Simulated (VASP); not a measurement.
Crystal: MgW.

```
Mg W
1.0
     4.08184    0.00000    0.00000
     0.00000    4.08184    0.00000
     0.00000    0.00000    2.37697
Mg W
1 1
Direct
  0.00000 0.00000 0.00000
  0.50000 0.50000 0.00000
```

The cell was generated, and may not be a known phase.

```yaml
Program: VASP 6.6.1
Task: relaxation of cell and atoms
Functional: PBE
Potentials_or_basis: VASP PAW PBE potentials, release 64 (Mg, W_sv)
Cutoff: 600 eV
k_mesh: 5 × 5 × 8
Occupations: gaussian, width 0.2 eV
Spin: no spin polarisation
```

At the start: pressure 6.4 GPa; volume 19.80 Å³/atom.

Problem. How do energy, volume and symmetry change on relaxing?

Solution. Over 8 steps the energy falls by 279.7 meV/atom and the volume is 19.55 Å³/atom (-1.3 %); space group P4/mmm (No. 123, to 0.1 Å) before and after.

The path:
| step | energy change (eV) | largest force (eV/Å) | pressure (GPa) | volume (Å³) |
| --- | --- | --- | --- | --- |
| 1 | 0.0000 | 0.0000 | 6.44 | 39.60 |
| 2 | -0.2692 | 0.0000 | -9.10 | 43.53 |
| 3 | -0.5034 | 0.0000 | -5.50 | 42.00 |
| 4 | -0.5041 | 0.0000 | -5.12 | 41.90 |
| 5 | -0.5553 | 0.0000 | 0.86 | 38.63 |
| 6 | -0.5587 | 0.0000 | -0.46 | 39.23 |
| 7 | -0.5590 | 0.0000 | 0.35 | 39.00 |
| 8 | -0.5595 | 0.0000 | 0.00 | 39.10 |

Final structure:
```
Mg W
1.0
     3.85788    0.00000    0.00000
     0.00000    3.85788    0.00000
     0.00000    0.00000    2.62711
Mg W
1 1
Direct
  0.00000 0.00000 0.00000
  0.50000 0.50000 0.00000
```

Time and hardware: the PBE cell relaxation behind this (2 atoms in its input) took 2.3 min of wall time on one MPI rank of Intel Xeon 8481C. Launch command: `mpirun -np 1 vasp_std > vasp.out`. The host was shared, so the time is rough.
